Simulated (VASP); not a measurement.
Input of a VASP 6.6.1 run:

File INCAR:

```
SYSTEM = Lu
ALGO = Normal ; EDIFF = 1E-7
ENCUT = 520 ; GGA = PE
ISIF = 2 ; ISMEAR = -1
LASPH = .True. ; LCHARG = .True.
LELF = .True. ; LREAL = .False.
LVHAR = .True. ; LWAVE = .False.
NBANDS = 32 ; NELM = 60
PREC = Accurate ; SIGMA = 0.1
```

File KPOINTS:

```
k-points
0
Gamma
  8 8 8
  0 0 0
```

Contents of POSCAR:

```
Lu
1.0
    0.0000000000      3.7019372464      3.7019372464
    3.7019372464      0.0000000000      3.7019372464
    3.7019372464      3.7019372464      0.0000000000
Lu
2
Direct
    0.1250000000      0.1250000000      0.1250000000
    0.8750000000      0.8750000000      0.8750000000
```

Potentials or basis: VASP PAW PBE potentials, release 64 (Lu).

Launch:

```bash
$ cat potpaw_PBE.64/Lu/POTCAR > POTCAR
$ mpirun -np 1 vasp_std > vasp.out
```

(1) Estimate the pressure.

(2) What does it give for the band gap on the k mesh?

Answers

(1) 0.0 GPa.

(2) zero (bands 25 and 26 overlap by 1.02 eV).

Caveat: spin-orbit coupling is left out, which moves the levels of the heavy elements.

Run time: the PBE single point behind this (2 atoms in its input) took 2.7 min of wall time on one MPI rank of Intel Xeon Platinum 8259CL (Skylake/Cascade Lake). The host was shared, so the time is rough.
